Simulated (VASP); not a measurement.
# SnTe3 (Fm-3m) in VASP: further runs

SnTe3 is run at these levels: PBE; tasks: single point.

Program: VASP 6.6.1. These are calculated values, not measurements. Logs are shortened: lines on timing, memory, paths and dates and some standing lists are left out, and cuts for length are marked.

## Step 1: The cell of the first run

The structure is cubic, space group Fm-3m (No. 225). Conventional cell: a = 7.722 Å, b = 7.722 Å, c = 7.722 Å, α = 90.00°, β = 90.00°, γ = 90.00°. Te (site symmetry m-3m) has 8 Te at 3.34 Å and 6 Sn at 3.86 Å within 4.4 Å. Te (site symmetry -43m) has 10 Te at 3.34 to 3.86 Å and 4 Sn at 3.34 Å within 4.4 Å. Sn (site symmetry m-3m) has 14 Te at 3.34 to 3.86 Å within 4.4 Å.

## Step 2: Single point, PBE

The input, INCAR:

```
SYSTEM = SnTe3
ALGO = Normal ; EDIFF = 1E-6
ENCUT = 500 ; GGA = PE
GGA_COMPAT = .False. ; ISIF = 2
ISMEAR = 0 ; LASPH = .True.
LCHARG = .False. ; LREAL = .False.
LWAVE = .False. ; NBANDS = 24
NELM = 120 ; PREC = Accurate
SIGMA = 0.02
```

The input, KPOINTS:

```
k-points
0
Gamma
  8 8 8
  0 0 0
```

The input, POSCAR:

```
SnTe3
1.0
    0.0000000000      3.8612190000      3.8612190000
    3.8612190000      0.0000000000      3.8612190000
    3.8612190000      3.8612190000      0.0000000000
Te Sn
3 1
Direct
    0.5000000000      0.5000000000      0.5000000000
    0.7500000000      0.7500000000      0.7500000000
    0.2500000000      0.2500000000      0.2500000000
    0.0000000000      0.0000000000      0.0000000000
```

Potentials or basis: VASP PAW PBE potentials, release 64 (Te, Sn_d).

The run is started by

```sh
> cat potpaw_PBE.64/Te/POTCAR potpaw_PBE.64/Sn_d/POTCAR > POTCAR
> mpirun -np 1 vasp_std > vasp.out
```

OUTCAR:

```text
SYSTEM = SnTe3
   EDIFF = 1E-6
   ENCUT = 500
   GGA = PE
   ISIF = 2
   ISMEAR = 0
   LASPH = .True.
   LREAL = .False.
   NELM = 120
   PREC = Accurate

 ion  position               nearest neighbor table
   1  0.500  0.500  0.500-   3 3.34   3 3.34   3 3.34   2 3.34   3 3.34   2 3.34   2 3.34   2 3.34

   2  0.750  0.750  0.750-   1 3.34   1 3.34   1 3.34   1 3.34   4 3.34   4 3.34   4 3.34   4 3.34

   3  0.250  0.250  0.250-   4 3.34   4 3.34   4 3.34   1 3.34   4 3.34   1 3.34   1 3.34   1 3.34

   4  0.000  0.000  0.000-   2 3.34   2 3.34   2 3.34   2 3.34   3 3.34   3 3.34   3 3.34   3 3.34

  LATTYP: Found a face centered cubic cell.
 ALAT       =     7.7224380000

  Lattice vectors:

 A1 = (   0.0000000000,   3.8612190000,   3.8612190000)
 A2 = (   3.8612190000,   0.0000000000,   3.8612190000)
 A3 = (   3.8612190000,   3.8612190000,   0.0000000000)

Analysis of symmetry for initial positions (statically):
=====================================================================
 Subroutine PRICEL returns:
 Original cell was already a primitive cell.

 Routine SETGRP: Setting up the symmetry group for a
 face centered cubic supercell.

 Subroutine GETGRP returns: Found 48 space group operations
 (whereof 48 operations were pure point group operations)
 out of a pool of 48 trial point group operations.

The static configuration has the point symmetry O_h .

Analysis of symmetry for dynamics (positions and initial velocities):
=====================================================================
 Subroutine PRICEL returns:
 Original cell was already a primitive cell.

 Routine SETGRP: Setting up the symmetry group for a
 face centered cubic supercell.

 Subroutine GETGRP returns: Found 48 space group operations
 (whereof 48 operations were pure point group operations)
 out of a pool of 48 trial point group operations.

The dynamic configuration has the point symmetry O_h .

 Subroutine INISYM returns: Found 48 space group operations
 (whereof 48 operations are pure point group operations),
 and found     1 'primitive' translations

----------------------------------------------------------------------------------------

                                     Primitive cell

  volume of cell :     115.1339
[... 89 lines left out ...]
   LSORBIT =      F    spin-orbit coupling
   LASPH  =      T    aspherical Exc in radial PAW
   ENCUT  =  500.0 eV  36.75 Ry    6.06 a.u.   9.96  9.96  9.96*2*pi/ulx,y,z
   NELM   =    120;   NELMIN=  2; NELMDL= -5     # of ELM steps
   EDIFF  = 0.1E-05   stopping-criterion for ELM
   LREAL  =      F    real-space projection
   EDIFFG = 0.1E-04   stopping-criterion for IOM
   NSW    =      0    number of steps for IOM
   IBRION =     -1    ionic relax: 0-MD 1-quasi-New 2-CG
   NFREE  =      0    steps in history (QN), initial steepest desc. (CG)
   ISIF   =      2    stress and relaxation
   ISYM   =      2    0-nonsym 1-usesym 2-fastsym
   POTIM  = 0.5000    time-step for ionic-motion
   TEBEG  =    0.0;   TEEND  =   0.0 temperature during run
   PSTRESS=    0.0 pullay stress
   NELECT =      32.0000    total number of electrons
   NUPDOWN=      -1.0000    fix difference up-down
   EMIN   =  10.00;   EMAX   =-10.00  energy-range for DOS
   EFERMI =   0.00;   METHOD = LEGACY
   ISMEAR =     0;   SIGMA  =   0.02  broadening in eV -4-tet -1-fermi 0-gaus
   EFERMI_NEDOS =   21; number of points for ismear=-14 and -15
   IALGO  =     38    algorithm
   IMIX   =      4    mixing-type and parameters
     AMIX     =   0.40;   BMIX     =  1.00
     AMIX_MAG =   1.60;   BMIX_MAG =  1.00
  volume/ion in A,a.u.               =      28.78       194.24
  Fermi-wavevector in a.u.,A,eV,Ry     =   1.068375  2.018936 15.530032  1.141425
  Thomas-Fermi vector in A             =   2.204021
   LORBIT       =      0    0 simple, 1 ext, 2 COOP (PROOUT), +10 PAW based schemes
   GGA     = PE    functional components
   LHFCALC =     F    Hartree Fock is set to
   AEXX    =    0.0000 exact exchange contribution
   IVDW    =     0    specifies the selected vdW correction
   LEPSILON=     F    determine dielectric tensor
   LRPA    =     F    only Hartree local field effects (RPA)
 non-spin polarized calculation
 Gauss-broadening in eV      SIGMA  =   0.02
  energy-cutoff  :      500.00
  volume of cell :      115.13
 maximum number of plane-waves:      2954
   NGX = 19   NGY = 19   NGZ = 19

 number of electron      31.9999996 magnetization

 Free energy of the ion-electron system (eV)
  ---------------------------------------------------
  ext. energy  EPLUGINS =         0.00000000
  ---------------------------------------------------
  free energy    TOTEN  =       -12.63151408 eV

  energy without entropy =      -12.63076754  energy(sigma->0) =      -12.63114081

 E-fermi :   7.6875     XC(G=0): -10.0319

 val. band max:        7.6785043992   @ k =   0.3750   0.1250   0.0000
 cond. band min:       7.7212573399   @ k =   0.2500   0.1250   0.0000
 fundamental gap:      0.0427529406
 Fermi energy:         7.6875392938

 k-point     1 :       0.0000    0.0000    0.0000
  band No.  band energies     occupation
      1     -13.9316      2.00000
      2     -13.9316      2.00000
      3     -13.9316      2.00000
      4     -13.9285      2.00000
      5     -13.9285      2.00000
      6      -5.7410      2.00000
[... 637 lines left out ...]
     23      14.6153      0.00000
     24      14.9751      0.00000

 [... further k-points ...]

------------------------ aborting loop because EDIFF is reached ----------------------------------------

  FORCE on cell =-STRESS in cart. coord.  units (eV):
  Direction    XX          YY          ZZ          XY          YZ          ZX
  --------------------------------------------------------------------------------------
  -------------------------------------------------------------------------------------
  Total        0.0309236      0.0309236      0.0309236     -0.0000000      0.0000000      0.0000000
  in kB        0.4303257      0.4303257      0.4303257     -0.0000000      0.0000000      0.0000000
  external PRESSURE =       0.4303257 kB  Pullay stress =       0.0000000 kB

 VOLUME and BASIS-vectors are now :
 -----------------------------------------------------------------------------
  energy-cutoff  :      500.00
  volume of cell :      115.13
      direct lattice vectors                 reciprocal lattice vectors
     0.000000000  3.861219000  3.861219000    -0.129492785  0.129492785  0.129492785
     3.861219000  0.000000000  3.861219000     0.129492785 -0.129492785  0.129492785
     3.861219000  3.861219000  0.000000000     0.129492785  0.129492785 -0.129492785

 POSITION                                       TOTAL-FORCE (eV/Angst)
 -----------------------------------------------------------------------------------
      3.86122      3.86122      3.86122        -0.000000     -0.000000     -0.000000
      5.79183      5.79183      5.79183         0.000000      0.000000     -0.000000
      1.93061      1.93061      1.93061         0.000000     -0.000000      0.000000
      0.00000      0.00000      0.00000        -0.000000     -0.000000     -0.000000
 -----------------------------------------------------------------------------------
    total drift:                               -0.000000      0.000000      0.000000

  FREE ENERGIE OF THE ION-ELECTRON SYSTEM (eV)
  ---------------------------------------------------
  free  energy   TOTEN  =       -12.6315140832 eV

  energy  without entropy=      -12.6307675424  energy(sigma->0) =      -12.63114081
```

OSZICAR:

```text
N       E                     dE             d eps       ncg     rms          rms(c)
DAV:   1     0.226929435364E+03    0.22693E+03   -0.13060E+04  1424   0.132E+03
DAV:   2     0.125331776784E+02   -0.21440E+03   -0.20088E+03  1480   0.337E+02
DAV:   3    -0.117115724859E+02   -0.24245E+02   -0.23195E+02  1728   0.102E+02
DAV:   4    -0.126509797798E+02   -0.93941E+00   -0.93602E+00  1632   0.214E+01
DAV:   5    -0.126890167069E+02   -0.38037E-01   -0.38033E-01  2096   0.453E+00    0.983E+00
DAV:   6    -0.126296995160E+02    0.59317E-01   -0.11530E-01  1848   0.224E+00    0.637E+00
DAV:   7    -0.126312215832E+02   -0.15221E-02   -0.43835E-02  1768   0.126E+00    0.188E+00
DAV:   8    -0.126316108232E+02   -0.38924E-03   -0.34626E-03  1664   0.350E-01    0.413E-01
DAV:   9    -0.126315233870E+02    0.87436E-04   -0.60876E-04  1904   0.221E-01    0.212E-01
DAV:  10    -0.126315253490E+02   -0.19619E-05   -0.89865E-05  1704   0.552E-02    0.595E-02
DAV:  11    -0.126315149616E+02    0.10387E-04   -0.22724E-05  1840   0.453E-02    0.110E-02
DAV:  12    -0.126315140832E+02    0.87845E-06   -0.21740E-06  1592   0.746E-03
   1 F= -.12631514E+02 E0= -.12631141E+02  d E =-.746541E-03
```

Run time: 82 s. Hardware: 1 thread of Intel Xeon (Emerald Rapids), shared host; peak memory 0.27 GiB.

Results:

```yaml
Free_energy: -12.6315 eV
Pressure: 0.0 GPa
Band_gap_on_the_k_mesh: zero (bands 16 and 17 overlap by 2.23 eV)
```

Levels at points of the mesh, in eV from the Fermi level:
```tsv
k point	band 13	band 14	band 15	band 16	band 17	band 18	band 19	band 20
(0.00, 0.00, 0.00)	-3.26	-3.26	-3.26	-1.80	-1.80	-1.80	3.12	3.12
(0.50, 0.00, 0.00)	-3.39	-1.99	-1.90	0.42	0.42	1.31	1.84	1.84
(0.50, 0.50, 0.00)	-0.91	-0.55	-0.55	0.07	0.21	0.21	2.14	3.32
```

Caveat: spin-orbit coupling is left out, which moves the levels of the heavy elements.

## Step 3: Single point, PBE

This run uses another cell than the first one, of 29.65 Å³/atom.

The input, INCAR:

```
SYSTEM = SnTe3
PREC = Accurate
ENCUT = 500
EDIFF = 1E-6
ISMEAR = 0
SIGMA = 0.02
LREAL = .FALSE.
LASPH = .TRUE.
NELM = 120
ALGO = Normal
ISIF = 2
LWAVE = .FALSE.
LCHARG = .TRUE.
GGA = PE
LELF = .TRUE.
LVHAR = .TRUE.
NBANDS = 24
GGA_COMPAT = .FALSE.
```

The input, KPOINTS:

```
regular mesh
0
G
  8 8 8
  0 0 0
```

The input, POSCAR:

```
SnTe3
1.0
    0.0000000000      3.8994513775      3.8994513775
    3.8994513775      0.0000000000      3.8994513775
    3.8994513775      3.8994513775      0.0000000000
Te Sn
3 1
Direct
    0.5000000000      0.5000000000      0.5000000000
    0.7500000000      0.7500000000      0.7500000000
    0.2500000000      0.2500000000      0.2500000000
    0.0000000000      0.0000000000      0.0000000000
```

Potentials or basis: VASP PAW PBE potentials, release 64 (Te, Sn_d).

The run is started by

```sh
> cat potpaw_PBE.64/Te/POTCAR potpaw_PBE.64/Sn_d/POTCAR > POTCAR
> mpirun -np 1 vasp_std > vasp.out
```

OUTCAR:

```text
SYSTEM = SnTe3
   PREC = Accurate
   ENCUT = 500
   EDIFF = 1E-6
   ISMEAR = 0
   LREAL = .FALSE.
   LASPH = .TRUE.
   NELM = 120
   ISIF = 2
   GGA = PE

 ion  position               nearest neighbor table
   1  0.500  0.500  0.500-   3 3.38   3 3.38   3 3.38   2 3.38   3 3.38   2 3.38   2 3.38   2 3.38

   2  0.750  0.750  0.750-   1 3.38   1 3.38   1 3.38   1 3.38   4 3.38   4 3.38   4 3.38   4 3.38

   3  0.250  0.250  0.250-   4 3.38   4 3.38   4 3.38   1 3.38   4 3.38   1 3.38   1 3.38   1 3.38

   4  0.000  0.000  0.000-   2 3.38   2 3.38   2 3.38   2 3.38   3 3.38   3 3.38   3 3.38   3 3.38

  LATTYP: Found a face centered cubic cell.
 ALAT       =     7.7989027550

  Lattice vectors:

 A1 = (   0.0000000000,   3.8994513775,   3.8994513775)
 A2 = (   3.8994513775,   0.0000000000,   3.8994513775)
 A3 = (   3.8994513775,   3.8994513775,   0.0000000000)

Analysis of symmetry for initial positions (statically):
=====================================================================
 Subroutine PRICEL returns:
 Original cell was already a primitive cell.

 Routine SETGRP: Setting up the symmetry group for a
 face centered cubic supercell.

 Subroutine GETGRP returns: Found 48 space group operations
 (whereof 48 operations were pure point group operations)
 out of a pool of 48 trial point group operations.

The static configuration has the point symmetry O_h .

Analysis of symmetry for dynamics (positions and initial velocities):
=====================================================================
 Subroutine PRICEL returns:
 Original cell was already a primitive cell.

 Routine SETGRP: Setting up the symmetry group for a
 face centered cubic supercell.

 Subroutine GETGRP returns: Found 48 space group operations
 (whereof 48 operations were pure point group operations)
 out of a pool of 48 trial point group operations.

The dynamic configuration has the point symmetry O_h .

 Subroutine INISYM returns: Found 48 space group operations
 (whereof 48 operations are pure point group operations),
[... 120 lines left out ...]
     AMIX_MAG =   1.60;   BMIX_MAG =  1.00
  volume/ion in A,a.u.               =      29.65       200.07
  Fermi-wavevector in a.u.,A,eV,Ry     =   1.057900  1.999141 15.226995  1.119153
  Thomas-Fermi vector in A             =   2.193190
   LORBIT       =      0    0 simple, 1 ext, 2 COOP (PROOUT), +10 PAW based schemes
   GGA     = PE    functional components
   LHFCALC =     F    Hartree Fock is set to
   AEXX    =    0.0000 exact exchange contribution
   IVDW    =     0    specifies the selected vdW correction
   LEPSILON=     F    determine dielectric tensor
   LRPA    =     F    only Hartree local field effects (RPA)
 non-spin polarized calculation
 Gauss-broadening in eV      SIGMA  =   0.02
  energy-cutoff  :      500.00
  volume of cell :      118.59
 maximum number of plane-waves:      3032
   NGX = 21   NGY = 21   NGZ = 21

 number of electron      32.0000006 magnetization

 Free energy of the ion-electron system (eV)
  ---------------------------------------------------
  ext. energy  EPLUGINS =         0.00000000
  ---------------------------------------------------
  free energy    TOTEN  =       -12.61754145 eV

  energy without entropy =      -12.61686198  energy(sigma->0) =      -12.61720171

 E-fermi :   7.2810     XC(G=0):  -9.8987

 val. band max:        7.2731486356   @ k =   0.3750   0.1250   0.0000
 cond. band min:       7.3264422252   @ k =  -0.3750   0.5000   0.1250
 fundamental gap:      0.0532935895
 Fermi energy:         7.2809805579

 k-point     1 :       0.0000    0.0000    0.0000
  band No.  band energies     occupation
      1     -14.3264      2.00000
      2     -14.3264      2.00000
      3     -14.3264      2.00000
      4     -14.3242      2.00000
      5     -14.3242      2.00000
      6      -5.9115      2.00000
[... 637 lines left out ...]
     23      14.1984      0.00000
     24      14.5329      0.00000

 [... further k-points ...]

------------------------ aborting loop because EDIFF is reached ----------------------------------------

  FORCE on cell =-STRESS in cart. coord.  units (eV):
  Direction    XX          YY          ZZ          XY          YZ          ZX
  --------------------------------------------------------------------------------------
  -------------------------------------------------------------------------------------
  Total       -0.9903364     -0.9903364     -0.9903364      0.0000000      0.0000000      0.0000000
  in kB      -13.3798977    -13.3798977    -13.3798977      0.0000000      0.0000000      0.0000000
  external PRESSURE =     -13.3798977 kB  Pullay stress =       0.0000000 kB

 VOLUME and BASIS-vectors are now :
 -----------------------------------------------------------------------------
  energy-cutoff  :      500.00
  volume of cell :      118.59
      direct lattice vectors                 reciprocal lattice vectors
     0.000000000  3.899451378  3.899451378    -0.128223166  0.128223166  0.128223166
     3.899451378  0.000000000  3.899451378     0.128223166 -0.128223166  0.128223166
     3.899451378  3.899451378  0.000000000     0.128223166  0.128223166 -0.128223166

 POSITION                                       TOTAL-FORCE (eV/Angst)
 -----------------------------------------------------------------------------------
      3.89945      3.89945      3.89945        -0.000000     -0.000000      0.000000
      5.84918      5.84918      5.84918        -0.000000     -0.000000      0.000000
      1.94973      1.94973      1.94973         0.000000      0.000000     -0.000000
      0.00000      0.00000      0.00000        -0.000000     -0.000000      0.000000
 -----------------------------------------------------------------------------------
    total drift:                               -0.000000      0.000000      0.000000

  FREE ENERGIE OF THE ION-ELECTRON SYSTEM (eV)
  ---------------------------------------------------
  free  energy   TOTEN  =       -12.6175414467 eV

  energy  without entropy=      -12.6168619794  energy(sigma->0) =      -12.61720171
```

stdout:

```text
POSCAR found type information on POSCAR TeSn
 POSCAR found :  2 types and       4 ions
 scaLAPACK will be used
 LDA part: xc-table for (Slater+PW92), standard interpolation
 POSCAR, INCAR and KPOINTS ok, starting setup
 FFT: planning ... GRIDC
 FFT: planning ... GRID_SOFT
 FFT: planning ... GRID
 WAVECAR not read
 entering main loop
```

It took 1.9 min on 1 thread of Intel Xeon 8481C, shared host; peak memory 0.28 GiB.

Results:

| Item | Value |
| --- | --- |
| Free energy | -12.6175 eV |
| Pressure | -1.3 GPa |
| Band gap on the k mesh | zero (bands 16 and 17 overlap by 2.13 eV) |

Caveat: spin-orbit coupling is left out, which moves the levels of the heavy elements.

The gap in the log of VASP goes by the Fermi energy; the results here count the filled bands.